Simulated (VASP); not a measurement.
**MgCr2Ag2O8: electric field gradients with PBE**

The system is MgCr2Ag2O8.

```
Mg Cr Ag O
1.0
     6.52017    0.00000    0.00000
     0.00000    3.18428    4.55297
     0.00000   -3.18428    4.55297
Mg Cr Ag O
1 2 2 8
Direct
  0.00000 0.65842 0.65842
  0.00000 0.36020 0.36020
  0.50000 0.64169 0.64169
  0.73816 0.00359 0.00359
  0.26184 0.00359 0.00359
  0.00000 0.27331 0.68922
  0.50000 0.32640 0.74517
  0.27804 0.74460 0.74460
  0.79693 0.25461 0.25461
  0.72196 0.74460 0.74460
  0.20307 0.25461 0.25461
  0.50000 0.74517 0.32640
  0.00000 0.68922 0.27331
```

```yaml
Program: VASP 6.6.1
Task: electric field gradients
Functional: PBE
Potentials_or_basis: VASP PAW PBE potentials, release 64 (Mg, Cr_pv, Ag, O)
Cutoff: 520 eV
k_mesh: 4 × 5 × 5
Occupations: fermi-dirac, width 0.02 eV
Spin: no spin polarisation
Dipole_correction: no
Further_INCAR_settings: ALGO = Normal; EDIFF = 1e-08; NBANDS = 60
```

The pressure is -1.7 GPa and the largest force is 0.347 eV/Å. The band gap on the k mesh is 1.23 eV (least direct gap 1.26 eV) and the largest electric field gradient by atom is Mg -20.5; Cr +44.0, +23.4; Ag -32.3; O +38.4, -43.1, -53.4, -26.9 (each value once) V/Å².

Forces on the atoms (eV/Å):
```
Mg   0.000  0.000 -0.058
Cr   0.000  0.000  0.031
Cr   0.000  0.000 -0.142
Ag  -0.003  0.000  0.013
Ag   0.003  0.000  0.013
O    0.000  0.188 -0.199
O    0.000  0.254  0.236
O    0.197  0.000 -0.100
O    0.281  0.000  0.135
O   -0.197  0.000 -0.100
O   -0.281  0.000  0.135
O    0.000 -0.254  0.236
O    0.000 -0.188 -0.199
```

Stress tensor (GPa, compression positive):
```
-1.79  0.00  0.00
 0.00 -1.45  0.00
 0.00  0.00 -1.94
```

Levels at points of the mesh, in eV from the valence-band top:
| k point | band 46 | band 47 | band 48 | band 49 | band 50 | band 51 |
| --- | --- | --- | --- | --- | --- | --- |
| (0.00, 0.00, 0.00) | -0.62 | -0.62 | -0.26 | 1.23 | 1.82 | 1.83 |
| (0.50, 0.00, 0.00) | -0.69 | -0.60 | -0.59 | 1.46 | 1.72 | 1.84 |

Electric field gradients, principal values (V/Å²):
| atom | least | middle | greatest (by size) |
| --- | --- | --- | --- |
| 1 Mg | 3.497 | 17.022 | -20.519 |
| 2 Cr | -18.363 | -25.644 | 44.007 |
| 3 Cr | -5.517 | -17.861 | 23.379 |
| 4 Ag | 5.822 | 26.466 | -32.288 |
| 5 Ag | 5.822 | 26.466 | -32.288 |
| 6 O | -3.070 | -35.287 | 38.357 |
| 7 O | 4.131 | 39.001 | -43.132 |
| 8 O | 1.950 | 51.469 | -53.419 |
| 9 O | 1.609 | 25.328 | -26.937 |
| 10 O | 1.950 | 51.469 | -53.419 |
| 11 O | 1.609 | 25.328 | -26.937 |
| 12 O | 4.131 | 39.001 | -43.132 |
| 13 O | -3.070 | -35.287 | 38.357 |

It took 4.2 min on 1 thread of Intel(R) Xeon(R) 6975P-C (Granite Rapids), on a shared host, peak memory 0.44 GiB.

Caveat: without QUAD_EFG the Cq values of the log hold for a quadrupole moment of 1 mb, not for the nuclei; the run has no spin polarisation. A k mesh can miss the band edges.
